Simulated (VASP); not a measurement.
# GeIrPt6 (Fm-3m) in VASP: notebook, part 2 of 2

VASP 6.6.1. Earlier steps stand in the parts before.

**4. Single point, PBE**

This run uses another cell than the first one, of 27.27 Å³/atom, 1.768 times its volume.

Contents of INCAR:

```
PREC = Accurate
ENCUT = 500
EDIFF = 1E-6
ISMEAR = 0
SIGMA = 0.2
LREAL = False
LASPH = True
NELM = 120
ALGO = Normal
ISIF = 2
LWAVE = False
LCHARG = True
GGA = PE
LELF = True
LVHAR = True
NBANDS = 52
GGA_COMPAT = False
```

Contents of KPOINTS:

```
regular mesh
0
Gamma
  3 3 3
```

Contents of POSCAR:

```
GeIrPt6
1.0
    0.0000000000      4.7781254252      4.7781254252
    4.7781254252      0.0000000000      4.7781254252
    4.7781254252      4.7781254252      0.0000000000
Ge Ir Pt
1 1 6
Direct
    0.0000000000      0.0000000000      0.0000000000
    0.5000000000      0.5000000000      0.5000000000
    0.7575176278      0.2424823722      0.2424823722
    0.2424823722      0.7575176278      0.7575176278
    0.2424823722      0.7575176278      0.2424823722
    0.7575176278      0.2424823722      0.7575176278
    0.2424823722      0.2424823722      0.7575176278
    0.7575176278      0.7575176278      0.2424823722
```

On the command line:

```
> cat potpaw_PBE.64/Ge_d/POTCAR potpaw_PBE.64/Ir/POTCAR potpaw_PBE.64/Pt/POTCAR > POTCAR
> mpirun -np 1 vasp_std > vasp.out
```

Wall time 1.8 min (1 thread of AMD EPYC 7R43 (Zen 3), shared host); peak memory 0.32 GiB.

It converged, with:

| Quantity | Value |
| --- | --- |
| Free energy | -39.2896 eV |
| Pressure | 0.1 GPa |
| Largest force | 0.057 eV/Å |

Forces on the atoms (eV/Å):
```
Ge   0.000  0.000  0.000
Ir   0.000  0.000  0.000
Pt   0.057  0.000  0.000
Pt  -0.057  0.000  0.000
Pt   0.000  0.057  0.000
Pt   0.000 -0.057  0.000
Pt   0.000  0.000  0.057
Pt   0.000  0.000 -0.057
```

Levels at points of the mesh, in eV from the Fermi level:
```tsv
k point	band 37	band 38	band 39	band 40	band 41	band 42	band 43	band 44	band 45	band 46
(0.00, 0.00, 0.00)	-0.67	-0.67	-0.67	-0.34	0.18	0.18	0.47	0.47	0.47	1.33
```

Caveat: the k points lie up to 0.38 Å⁻¹ apart; spin-orbit coupling is left out, which moves the levels of the heavy elements.

**5. Single point, PBE**

This run uses another cell than the first one, of 15.50 Å³/atom, 1.005 times its volume.

Contents of INCAR:

```
SYSTEM = GeIrPt6
PREC     = Accurate       ! precision mode
ENCUT    = 500            ! plane-wave cutoff, eV
EDIFF    = 1E-6           ! SCF threshold, eV
ISMEAR   = 0              ! smearing method
SIGMA    = 0.2            ! smearing width, eV
LREAL    = .FALSE.        ! projectors in reciprocal space
LASPH    = .TRUE.         ! aspherical terms in the spheres
NELM     = 120            ! most SCF steps
ALGO     = Normal         ! electronic algorithm
ISIF     = 2              ! what is computed and relaxed
LWAVE    = .FALSE.        ! write WAVECAR
LCHARG   = .FALSE.        ! write CHGCAR
GGA      = PE             ! functional
NBANDS   = 52             ! bands
GGA_COMPAT= .FALSE.
```

Contents of KPOINTS:

```
regular mesh
0
G
  4 4 4
  0 0 0
```

Contents of POSCAR:

```
GeIrPt6
1.0
    0.0000000000      3.9580000000      3.9580000000
    3.9580000000      0.0000000000      3.9580000000
    3.9580000000      3.9580000000      0.0000000000
Ge Ir Pt
1 1 6
Direct
    0.0000000000      0.0000000000      0.0000000000
    0.5000000000      0.5000000000      0.5000000000
    0.5000000000      0.0000000000      0.0000000000
    0.0000000000      0.5000000000      0.0000000000
    0.0000000000      0.0000000000      0.5000000000
    0.5000000000      0.5000000000      0.0000000000
    0.0000000000      0.5000000000      0.5000000000
    0.5000000000      0.0000000000      0.5000000000
```

On the command line:

```
> cat potpaw_PBE.64/Ge_d/POTCAR potpaw_PBE.64/Ir/POTCAR potpaw_PBE.64/Pt/POTCAR > POTCAR
> mpirun -np 1 vasp_std > vasp.out
```

It took 2 min on 1 thread of AMD EPYC 7R43 (Zen 3), shared host; peak memory 0.22 GiB.

The run converged. Its results:

```
Free energy : -50.6968 eV
Pressure    : -0.4 GPa
```

Levels at points of the mesh, in eV from the Fermi level:
```tsv
k point	band 40	band 41	band 42	band 43	band 44	band 45
(0.00, 0.00, 0.00)	0.34	0.34	0.49	0.49	0.73	0.73
(0.50, 0.00, 0.00)	0.02	0.04	0.52	0.52	1.31	1.31
(0.50, 0.50, 0.00)	-0.96	-0.80	-0.71	0.34	1.28	1.28
```

Caveat: spin-orbit coupling is left out, which moves the levels of the heavy elements.

**6. Single point, PBE**

Contents of INCAR:

```
SYSTEM = GeIrPt6
PREC = Accurate
ENCUT = 500
EDIFF = 1E-6
ISMEAR = 0
SIGMA = 0.1
LREAL = .False.
LASPH = .True.
NELM = 120
ALGO = Normal
ISIF = 2
LWAVE = .False.
LCHARG = .True.
GGA = PE
LELF = .True.
LVHAR = .True.
NBANDS = 52
GGA_COMPAT = .False.
```

Contents of KPOINTS:

```
regular mesh
0
Gamma
  4 4 4
  0 0 0
```

Contents of POSCAR:

```
GeIrPt6
1.0
    0.0000000000      3.9513271210      3.9513271210
    3.9513271210      0.0000000000      3.9513271210
    3.9513271210      3.9513271210      0.0000000000
Ge Ir Pt
1 1 6
Direct
    0.0000000000      0.0000000000      0.0000000000
    0.5000000000      0.5000000000      0.5000000000
    0.5000000000      0.0000000000      0.0000000000
    0.0000000000      0.5000000000      0.5000000000
    0.0000000000      0.5000000000      0.0000000000
    0.5000000000      0.0000000000      0.5000000000
    0.0000000000      0.0000000000      0.5000000000
    0.5000000000      0.5000000000      0.0000000000
```

Potentials or basis: VASP PAW PBE potentials, release 64 (Ge_d, Ir, Pt).

On the command line:

```
> cat potpaw_PBE.64/Ge_d/POTCAR potpaw_PBE.64/Ir/POTCAR potpaw_PBE.64/Pt/POTCAR > POTCAR
> mpirun -np 1 vasp_std > vasp.out
```

OUTCAR:

```text
SYSTEM = GeIrPt6
   PREC = Accurate
   ENCUT = 500
   EDIFF = 1E-6
   ISMEAR = 0
   LREAL = .False.
   LASPH = .True.
   NELM = 120
   ISIF = 2
   GGA = PE

 ion  position               nearest neighbor table
   1  0.000  0.000  0.000-   3 2.79   5 2.79   7 2.79   4 2.79   6 2.79   7 2.79   4 2.79   5 2.79
                             8 2.79   3 2.79   6 2.79   8 2.79
   2  0.500  0.500  0.500-   4 2.79   6 2.79   8 2.79   3 2.79   5 2.79   8 2.79   3 2.79   6 2.79
                             7 2.79   4 2.79   5 2.79   7 2.79
   3  0.500  0.000  0.000-   1 2.79   6 2.79   8 2.79   2 2.79   6 2.79   7 2.79   2 2.79   5 2.79
                             8 2.79   1 2.79   5 2.79   7 2.79
   4  0.000  0.500  0.500-   2 2.79   5 2.79   7 2.79   1 2.79   5 2.79   8 2.79   1 2.79   6 2.79
                             7 2.79   2 2.79   6 2.79   8 2.79
   5  0.000  0.500  0.000-   1 2.79   4 2.79   8 2.79   2 2.79   4 2.79   7 2.79   1 2.79   3 2.79
                             7 2.79   2 2.79   3 2.79   8 2.79
   6  0.500  0.000  0.500-   2 2.79   3 2.79   7 2.79   1 2.79   3 2.79   8 2.79   2 2.79   4 2.79
                             8 2.79   1 2.79   4 2.79   7 2.79
   7  0.000  0.000  0.500-   1 2.79   4 2.79   6 2.79   1 2.79   3 2.79   5 2.79   2 2.79   4 2.79
                             5 2.79   2 2.79   3 2.79   6 2.79
   8  0.500  0.500  0.000-   2 2.79   3 2.79   5 2.79   2 2.79   4 2.79   6 2.79   1 2.79   3 2.79
                             6 2.79   1 2.79   4 2.79   5 2.79

  LATTYP: Found a face centered cubic cell.
 ALAT       =     7.9026542420

  Lattice vectors:

 A1 = (   0.0000000000,   3.9513271210,   3.9513271210)
 A2 = (   3.9513271210,   0.0000000000,   3.9513271210)
 A3 = (   3.9513271210,   3.9513271210,   0.0000000000)

Analysis of symmetry for initial positions (statically):
=====================================================================
 Subroutine PRICEL returns:
 Original cell was already a primitive cell.

 Routine SETGRP: Setting up the symmetry group for a
 face centered cubic supercell.

 Subroutine GETGRP returns: Found 48 space group operations
 (whereof 48 operations were pure point group operations)
 out of a pool of 48 trial point group operations.

The static configuration has the point symmetry O_h .

Analysis of symmetry for dynamics (positions and initial velocities):
=====================================================================
 Subroutine PRICEL returns:
 Original cell was already a primitive cell.

 Routine SETGRP: Setting up the symmetry group for a
 face centered cubic supercell.

 Subroutine GETGRP returns: Found 48 space group operations
 (whereof 48 operations were pure point group operations)
 out of a pool of 48 trial point group operations.

The dynamic configuration has the point symmetry O_h .

 Subroutine INISYM returns: Found 48 space group operations
 (whereof 48 operations are pure point group operations),
 and found     1 'primitive' translations

----------------------------------------------------------------------------------------

                                     Primitive cell

  volume of cell :     123.3840

  direct lattice vectors                    reciprocal lattice vectors
     0.000000000  3.951327121  3.951327121    -0.126539764  0.126539764  0.126539764
     3.951327121  0.000000000  3.951327121     0.126539764 -0.126539764  0.126539764
[... 62 lines left out ...]
   k-points           NKPTS =      8   k-points in BZ     NKDIM =      8   number of bands    NBANDS=     52
   number of dos      NEDOS =    301   number of ions     NIONS =      8
   total plane-waves  NPLWV =  74088
   dimension x,y,z NGX =    42 NGY =   42 NGZ =   42
   dimension x,y,z NGXF=    84 NGYF=   84 NGZF=   84
   ions per type =               1   1   6
   NGX,Y,Z   is equivalent  to a cutoff of  12.50, 12.50, 12.50 a.u.
   NGXF,Y,Z  is equivalent  to a cutoff of  24.99, 24.99, 24.99 a.u.
 SYSTEM =  GeIrPt6
   PREC   = accura    normal or accurate (medium, high low for compatibility)
   ISTART =      0    job   : 0-new  1-cont  2-samecut
   ICHARG =      2    charge: 1-file 2-atom 10-const
   ISPIN  =      1    spin polarized calculation?
   LNONCOLLINEAR =      F non collinear calculations
   LSORBIT =      F    spin-orbit coupling
   LASPH  =      T    aspherical Exc in radial PAW
   ENCUT  =  500.0 eV  36.75 Ry    6.06 a.u.  10.19 10.19 10.19*2*pi/ulx,y,z
   NELM   =    120;   NELMIN=  2; NELMDL= -5     # of ELM steps
   EDIFF  = 0.1E-05   stopping-criterion for ELM
   LREAL  =      F    real-space projection
   EDIFFG = 0.1E-04   stopping-criterion for IOM
   NSW    =      0    number of steps for IOM
   IBRION =     -1    ionic relax: 0-MD 1-quasi-New 2-CG
   NFREE  =      0    steps in history (QN), initial steepest desc. (CG)
   ISIF   =      2    stress and relaxation
   ISYM   =      2    0-nonsym 1-usesym 2-fastsym
   POTIM  = 0.5000    time-step for ionic-motion
   TEBEG  =    0.0;   TEEND  =   0.0 temperature during run
   PSTRESS=    0.0 pullay stress
   NELECT =      83.0000    total number of electrons
   NUPDOWN=      -1.0000    fix difference up-down
   EMIN   =  10.00;   EMAX   =-10.00  energy-range for DOS
   EFERMI =   0.00;   METHOD = LEGACY
   ISMEAR =     0;   SIGMA  =   0.10  broadening in eV -4-tet -1-fermi 0-gaus
   EFERMI_NEDOS =   21; number of points for ismear=-14 and -15
   IALGO  =     38    algorithm
   IMIX   =      4    mixing-type and parameters
     AMIX     =   0.40;   BMIX     =  1.00
     AMIX_MAG =   1.60;   BMIX_MAG =  1.00
  volume/ion in A,a.u.               =      15.42       104.08
  Fermi-wavevector in a.u.,A,eV,Ry     =   1.434436  2.710691 27.995442  2.057607
  Thomas-Fermi vector in A             =   2.553845
   LORBIT       =      0    0 simple, 1 ext, 2 COOP (PROOUT), +10 PAW based schemes
   GGA     = PE    functional components
   LHFCALC =     F    Hartree Fock is set to
   AEXX    =    0.0000 exact exchange contribution
   IVDW    =     0    specifies the selected vdW correction
   LEPSILON=     F    determine dielectric tensor
   LRPA    =     F    only Hartree local field effects (RPA)
 non-spin polarized calculation
 Gauss-broadening in eV      SIGMA  =   0.10
  energy-cutoff  :      500.00
  volume of cell :      123.38
 maximum number of plane-waves:      3156
 NGX is ok and might be reduce to    42
   NGX = 21   NGY = 21   NGZ = 21

 number of electron      83.0000022 magnetization

 Free energy of the ion-electron system (eV)
  ---------------------------------------------------
  ext. energy  EPLUGINS =         0.00000000
  ---------------------------------------------------
  free energy    TOTEN  =       -50.62265547 eV

  energy without entropy =      -50.57482394  energy(sigma->0) =      -50.59873971

 E-fermi :  10.4438     XC(G=0): -13.2427

 val. band max:       10.4105024989   @ k =   0.2500   0.2500   0.0000
 cond. band min:      10.4501980716   @ k =   0.2500   0.2500   0.0000
 fundamental gap:      0.0396955728
 Fermi energy:        10.4437564679

 k-point     1 :       0.0000    0.0000    0.0000
  band No.  band energies     occupation
      1     -14.7664      2.00000
      2     -14.7664      2.00000
      3     -14.7664      2.00000
      4     -14.7587      2.00000
      5     -14.7587      2.00000
      6      -1.1125      2.00000
[... 429 lines left out ...]
     51      17.0906      0.00000
     52      17.3765      0.00000

------------------------ aborting loop because EDIFF is reached ----------------------------------------

  FORCE on cell =-STRESS in cart. coord.  units (eV):
  Direction    XX          YY          ZZ          XY          YZ          ZX
  --------------------------------------------------------------------------------------
  -------------------------------------------------------------------------------------
  Total        0.4251399      0.4251399      0.4251399      0.0000000     -0.0000000      0.0000000
  in kB        5.5205643      5.5205643      5.5205643      0.0000000     -0.0000000      0.0000000
  external PRESSURE =       5.5205643 kB  Pullay stress =       0.0000000 kB

 VOLUME and BASIS-vectors are now :
 -----------------------------------------------------------------------------
  energy-cutoff  :      500.00
  volume of cell :      123.38
      direct lattice vectors                 reciprocal lattice vectors
     0.000000000  3.951327121  3.951327121    -0.126539764  0.126539764  0.126539764
     3.951327121  0.000000000  3.951327121     0.126539764 -0.126539764  0.126539764
     3.951327121  3.951327121  0.000000000     0.126539764  0.126539764 -0.126539764

 POSITION                                       TOTAL-FORCE (eV/Angst)
 -----------------------------------------------------------------------------------
      0.00000      0.00000      0.00000        -0.000000     -0.000000     -0.000000
      3.95133      3.95133      3.95133        -0.000000      0.000000     -0.000000
      0.00000      1.97566      1.97566         0.000000     -0.000000     -0.000000
      3.95133      1.97566      1.97566         0.000000      0.000000     -0.000000
      1.97566      0.00000      1.97566        -0.000000     -0.000000      0.000000
      1.97566      3.95133      1.97566        -0.000000     -0.000000     -0.000000
      1.97566      1.97566      0.00000         0.000000     -0.000000      0.000000
      1.97566      1.97566      3.95133        -0.000000     -0.000000     -0.000000
 -----------------------------------------------------------------------------------
    total drift:                               -0.000000     -0.000000      0.000000

  FREE ENERGIE OF THE ION-ELECTRON SYSTEM (eV)
  ---------------------------------------------------
  free  energy   TOTEN  =       -50.6226554693 eV

  energy  without entropy=      -50.5748239435  energy(sigma->0) =      -50.59873971
```

Wall time 2.2 min (1 thread of AMD EPYC 7R43 (Zen 3), shared host); peak memory 0.22 GiB.

What came out:

```
Free energy : -50.6227 eV
Pressure    : 0.6 GPa
```

Caveat: spin-orbit coupling is left out, which moves the levels of the heavy elements.

**7. Single point, PBE**

This run uses another cell than the first one, of 15.50 Å³/atom, 1.005 times its volume.

Contents of INCAR:

```
PREC     = Accurate       # precision mode
ENCUT    = 500            # plane-wave cutoff, eV
EDIFF    = 1E-6           # SCF threshold, eV
ISMEAR   = 0              # smearing method
SIGMA    = 0.1            # smearing width, eV
LREAL    = False          # projectors in reciprocal space
LASPH    = True           # aspherical terms in the spheres
NELM     = 120            # most SCF steps
ALGO     = Normal         # electronic algorithm
ISIF     = 2              # what is computed and relaxed
LWAVE    = False          # write WAVECAR
LCHARG   = False          # write CHGCAR
GGA      = PE             # functional
NBANDS   = 52             # bands
GGA_COMPAT= False
```

Contents of KPOINTS:

```
regular mesh
0
Gamma
  4 4 4
```

Contents of POSCAR:

```
GeIrPt6
1.0
    0.0000000000      3.9580000000      3.9580000000
    3.9580000000      0.0000000000      3.9580000000
    3.9580000000      3.9580000000      0.0000000000
Ge Ir Pt
1 1 6
Direct
    0.0000000000      0.0000000000      0.0000000000
    0.5000000000      0.5000000000      0.5000000000
    0.5000000000      0.0000000000      0.0000000000
    0.0000000000      0.5000000000      0.0000000000
    0.0000000000      0.0000000000      0.5000000000
    0.5000000000      0.5000000000      0.0000000000
    0.0000000000      0.5000000000      0.5000000000
    0.5000000000      0.0000000000      0.5000000000
```

On the command line:

```
> cat potpaw_PBE.64/Ge_d/POTCAR potpaw_PBE.64/Ir/POTCAR potpaw_PBE.64/Pt/POTCAR > POTCAR
> mpirun -np 1 vasp_std > vasp.out
```

Wall time 2.1 min (1 thread of AMD EPYC 7R43 (Zen 3), shared host); peak memory 0.22 GiB.

The run converged. Its results:

```yaml
Free_energy: -50.6231 eV
Pressure: -0.7 GPa
```

Levels at points of the mesh, in eV from the Fermi level:
```
           k point  band 37  band 38  band 39  band 40  band 41  band 42  band 43  band 44  band 45  band 46
(0.00, 0.00, 0.00)    -0.08     0.25     0.35     0.35     0.35     0.50     0.50     0.73     0.73     0.73
(0.50, 0.00, 0.00)    -1.30    -1.05    -1.05     0.04     0.05     0.53     0.53     1.32     1.32     2.43
(0.50, 0.50, 0.00)    -1.75    -1.37    -1.37    -0.95    -0.79    -0.70     0.35     1.29     1.29     1.80
```

Caveat: spin-orbit coupling is left out, which moves the levels of the heavy elements.

**8. Summary**

```tsv
cell	k mesh	smearing	gap on the mesh (eV)	pressure (GPa)	largest force (eV/Å)
a = 5.588 Å, angles 60.0°, 8 atoms	3 × 3 × 3	gaussian 0.2 eV	none	-0.3	-
a = 6.753 Å, angles 60.0°, 8 atoms	3 × 3 × 3	gaussian 0.2 eV	none	0.3	0.08
a = 6.757 Å, angles 60.0°, 8 atoms	3 × 3 × 3	gaussian 0.2 eV	none	0.1	0.06
a = 5.597 Å, angles 60.0°, 8 atoms	4 × 4 × 4	gaussian 0.2 eV	none	-0.4	-
a = 5.588 Å, angles 60.0°, 8 atoms	4 × 4 × 4	gaussian 0.1 eV	none	0.6	-
a = 5.597 Å, angles 60.0°, 8 atoms	4 × 4 × 4	gaussian 0.1 eV	none	-0.7	-
```

Alike in all rows: task single point; level PBE; potentials or basis VASP PAW PBE potentials, release 64 (Ge_d, Ir, Pt); no spin polarisation; cutoff (eV) 500.

Caveats: some runs use coarse meshes; spin-orbit coupling is left out, which moves the levels of the heavy elements.

Absolute energies hang on the potentials; compare differences alone.
